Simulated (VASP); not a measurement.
Write the native input for VASP 6.6.1 that does the following.

```yaml
Task: electric field gradients
Functional: LDA
Potentials_or_basis: VASP PAW LDA potentials, release 64 (Zr_sv, B)
Cutoff: 520 eV
k_mesh: 12 × 12 × 9
Occupations: fermi-dirac, width 0.05 eV
Spin: no spin polarisation
Dipole_correction: no
Further_INCAR_settings: ALGO = Normal; EDIFF = 1e-08; NBANDS = 16
```

The structure of ZrB2 lies in POSCAR:

```
ZrB2
1.0
    3.1649998255      0.0474749974      0.0474749974
   -1.5413853590      2.7172327532      0.0173770551
    0.0528000000      0.0528000000      3.5200000000
Zr B
1 2
Direct
    0.0000000000      0.0000000000      0.0000000000
    0.3333333333      0.6666666667      0.5000000000
    0.6666666667      0.3333333333      0.5000000000
```

This cell differs from its parent crystal: equal xy, yz and zx shear strains of +3 %.

The input as run:

INCAR

```
SYSTEM = ZrB2
ALGO = Normal ; EDIFF = 1E-8
ENCUT = 520 ; ISIF = 2
ISMEAR = -1 ; LASPH = .TRUE.
LCHARG = .FALSE. ; LEFG = .TRUE.
LREAL = .FALSE. ; LWAVE = .FALSE.
NBANDS = 16 ; NELM = 80
PREC = Accurate ; SIGMA = 0.05
```

KPOINTS

```
k-points
0
G
  12 12 9
  0 0 0
```

Potentials or basis: VASP PAW LDA potentials, release 64 (Zr_sv, B).

The run is started by

```bash
$ cat potpaw_LDA.64/Zr_sv/POTCAR potpaw_LDA.64/B/POTCAR > POTCAR
$ mpirun -np 1 vasp_std > vasp.out
```

It gave:

```yaml
Pressure: -6.1 GPa
Largest_force: 0.061 eV/Å
Band_gap_on_the_k_mesh: zero (bands 9 and 10 overlap by 1.07 eV)
Largest_electric_field_gradient_by_atom: Zr +69.7; B +2.8 V/Å²
```

Caveat: the cell differs from its parent crystal (equal xy, yz and zx shear strains of +3 %); the cell stands under tension; without QUAD_EFG the Cq values of the log hold for a quadrupole moment of 1 mb, not for the nuclei.

Wall time 110 s on 1 thread of Intel Xeon 8481C, with other jobs on the host, peak memory 0.39 GiB.
